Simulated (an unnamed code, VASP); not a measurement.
Two plane-wave programs on OsPd4

```
CELL_PARAMETERS angstrom
3.86521 0.00000 0.00000
-1.93261 3.34737 0.00000
0.00000 0.00000 6.08130
ATOMIC_POSITIONS crystal
Pd 0.33333 0.66667 0.00000
Pd 0.66667 0.33333 0.00000
Pd 0.33333 0.66667 0.50000
Pd 0.66667 0.33333 0.50000
Os 0.00000 0.00000 0.50000
```

Alike in both runs: task relaxation of cell and atoms; functional PBE; k mesh 6 × 6 × 4; occupations gaussian, width 0.1 eV; no spin polarisation.

|  | VASP | unnamed code |
| --- | --- | --- |
| version | VASP 6.6.1 | unnamed code |
| potentials or method | VASP PAW PBE potentials, release 64 (Pd, Os), cutoff 600 eV | scalar-relativistic, plane waves, PAW |
| valence electrons in the cell | 48 | 88 |

The unnamed code gave:

| Item | Value |
| --- | --- |
| gap on the k mesh at the Fermi level, each at its own relaxed structure (eV) | none |
| relaxed volume (Å³/atom) | 18.51 |
| relaxed cell length with the largest relative difference (Å) | 5.227 |

Q: What did VASP give for the same quantities?

A: gap on the k mesh at the Fermi level, each at its own relaxed structure (eV): none; relaxed volume (Å³/atom): 18.45; relaxed cell length with the largest relative difference (Å): 5.219.

A gap of «none» marks a metal or a gap that the smearing closes. VASP's potentials hold 48 valence electrons a cell and the unnamed code's 88, so a difference there can come from the potentials and not from the codes.

Neither program's run includes spin-orbit coupling. Noted on VASP's run: the volume moved by over 15 %.

Time and hardware:

|  | VASP | unnamed code |
| --- | --- | --- |
| wall time | not given | 65 s |
| run on | 1 core | 1 thread |
| processor | Intel Xeon Platinum 8488C (Sapphire Rapids) | Arm Neoverse V1 |
| launch command | `mpirun -np 1 vasp_std > vasp.out` | `dft run input.yaml --threads 1 --pin off --max-ram 2560MiB --backend cpu --events-out ev --progress --plain --runs-dir out` |

Each time is that of a single run on a shared host, so it is rough. The unnamed code's time covers its whole relaxation, of 10 steps. The unnamed code was a development build. These times show the scale of the cost.
